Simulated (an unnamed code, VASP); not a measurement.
One calculation of BaBe3, two programs

```
Ba Be
1.0
    -1.89356    1.89356    4.22978
     1.89356   -1.89356    4.22978
     1.89356    1.89356   -4.22978
Ba Be
1 3
Direct
  0.00000 0.00000 0.00000
  0.50000 0.50000 0.00000
  0.25000 0.75000 0.50000
  0.75000 0.25000 0.50000
```

Alike in both runs: task relaxation of cell and atoms; functional r2SCAN; k mesh 6 × 6 × 6; occupations gaussian, width 0.1 eV; no spin polarisation.

|  | VASP | unnamed code |
| --- | --- | --- |
| version | VASP 6.6.1 | unnamed code |
| potentials or method | VASP PAW PBE potentials, release 64 (Ba_sv, Be), cutoff 600 eV | scalar-relativistic, plane waves, PAW |
| valence electrons in the cell | 16 | 16 |

The unnamed code gave:

* gap on the k mesh at the Fermi level, each at its own relaxed structure (eV): none
* relaxed volume (Å³/atom): 19.10
* relaxed length of the cell vector where the two differ most in proportion (Å): 4.770

Problem. What did VASP give for the same quantities?

Solution. gap on the k mesh at the Fermi level, each at its own relaxed structure (eV): none; relaxed volume (Å³/atom): 19.20; relaxed length of the cell vector where the two differ most in proportion (Å): 4.765.

VASP's potentials were made for PBE, not for r2SCAN. A gap of «none» marks a metal or a gap that the smearing closes.

The k mesh is coarse, so the values compare programs but aren't converged. Neither program's run includes spin-orbit coupling. Noted on VASP's run: the volume moved by over 15 %.

Cost of the runs:

|  | VASP | unnamed code |
| --- | --- | --- |
| wall time | not given | 46 s |
| run on | 1 core | 1 thread |
| processor | AMD EPYC 9R45 (Zen 5) | Intel Xeon Platinum 8488C (Sapphire Rapids) |
| launch command | `mpirun -np 1 vasp_std > vasp.out` | `dft run input.yaml --threads 1 --pin off --max-ram 2560MiB --backend cpu --events-out ev --progress --plain --runs-dir out` |

Each run was timed once on a shared host, so it is rough. The unnamed code's time covers its whole relaxation, of 9 steps. The unnamed code was a development build. These times show the scale of the cost.
